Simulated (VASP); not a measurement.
Input of a VASP 6.6.1 run:

INCAR

```
SYSTEM = Pt
ALGO = Normal
EDIFF = 1E-7
EDIFFG = -0.002
ENCUT = 500
GGA = PE
GGA_COMPAT = .False.
IBRION = 2
ISIF = 3
ISMEAR = 0
IVDW = 12
LASPH = .True.
LCHARG = .False.
LREAL = .False.
LWAVE = .False.
NELM = 120
NELMIN = 4
NSW = 100
PREC = Accurate
PSTRESS = 2410.0
SIGMA = 0.1
```

KPOINTS

```
k-points
0
Gamma
  20 20 20
  0 0 0
```

Contents of POSCAR:

```
Pt
1.0
    0.0000000000      1.7480218432      1.7480218432
    1.7480218432      0.0000000000      1.7480218432
    1.7480218432      1.7480218432      0.0000000000
Pt
1
Direct
    0.0000000000      0.0000000000      0.0000000000
```

Potentials or basis: VASP PAW PBE potentials, release 64 (Pt).

Launch:

```console
$ cat potpaw_PBE.64/Pt/POTCAR > POTCAR
$ mpirun -np 1 vasp_std > vasp.out
```

Estimate the relaxed volume.

10.69 Å³/atom.

Predict the dispersion energy per atom.

-1.113 eV.

Predict the band gap on the k mesh.

zero (bands 5 and 6 overlap by 4.10 eV).

Final structure:
```
CELL_PARAMETERS angstrom
0.00000 1.74856 1.74856
1.74856 0.00000 1.74856
1.74856 1.74856 0.00000
ATOMIC_POSITIONS crystal
Pt 0.00000 0.00000 0.00000
```

Caveat: the cell is relaxed towards a set pressure, so the run minimises the enthalpy, not the energy; the dispersion term is far too large for a dense solid, which distorts pressure and volume; spin-orbit coupling is left out, which moves the levels of the heavy elements.

Timing: the PBE+D3(BJ) cell relaxation behind this needed 39 s of wall time on one MPI rank of Intel Xeon 8481C. The host was shared with other jobs.
